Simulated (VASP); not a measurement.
A run of VASP 6.6.1 is set up as follows.

INCAR

```
SYSTEM = TaOs
ALGO     = Fast           ! electronic algorithm
EDIFF    = 1E-7           ! SCF threshold, eV
ENCUT    = 520            ! plane-wave cutoff, eV
GGA      = PE             ! functional
ISIF     = 2              ! what is computed and relaxed
ISMEAR   = 0              ! smearing method
LASPH    = .TRUE.         ! aspherical terms in the spheres
LCHARG   = .TRUE.         ! write CHGCAR
LELF     = .TRUE.         ! ELF
LREAL    = .FALSE.        ! projectors in reciprocal space
LVHAR    = .TRUE.       
LWAVE    = .FALSE.        ! write WAVECAR
NBANDS   = 48             ! bands
NELM     = 100            ! most SCF steps
PREC     = Accurate       ! precision mode
SIGMA    = 0.1            ! smearing width, eV
```

File KPOINTS:

```
k-points
0
G
  6 4 2
  0 0 0
```

File POSCAR:

```
TaOs
1.0
    2.8388060111      0.0000000000      0.0000000000
   -0.5721935220      5.1805059447      0.0000000000
   -0.8812209094     -0.5806127125      8.8447558497
Ta Os
4 4
Direct
    0.6160715649      0.5454818380      0.5181564951
    0.5551153948      0.5242460878      0.9836512769
    0.1549376445      0.0425342972      0.4811534859
    0.0768786566      0.0287096187      0.0171025385
    0.9399450642      0.3551370850      0.2539702967
    0.8530820468      0.2439266101      0.7426143970
    0.5273648007      0.8008390761      0.2507468553
    0.2766048274      0.7924587203      0.7526046548
```

Potentials or basis: VASP PAW PBE potentials, release 64 (Ta_pv, Os).

Launch:

```sh
$ cat potpaw_PBE.64/Ta_pv/POTCAR potpaw_PBE.64/Os/POTCAR > POTCAR
$ mpirun -np 1 vasp_std > vasp.out
```

(1) Predict the band gap on the k mesh.

(2) Predict the largest force.

## Answers

(1) zero (bands 38 and 39 overlap by 1.30 eV).

(2) 0.670 eV/Å.

Caveat: the k points lie up to 0.37 Å⁻¹ apart, too coarse for converged energies and pressures of a metal; spin-orbit coupling is left out, which moves the levels of the heavy elements.

The PBE single point behind this (8 atoms in its input) needed 9 min (wall time) on one MPI rank of virtual AMD Turin. The host was shared with other jobs.
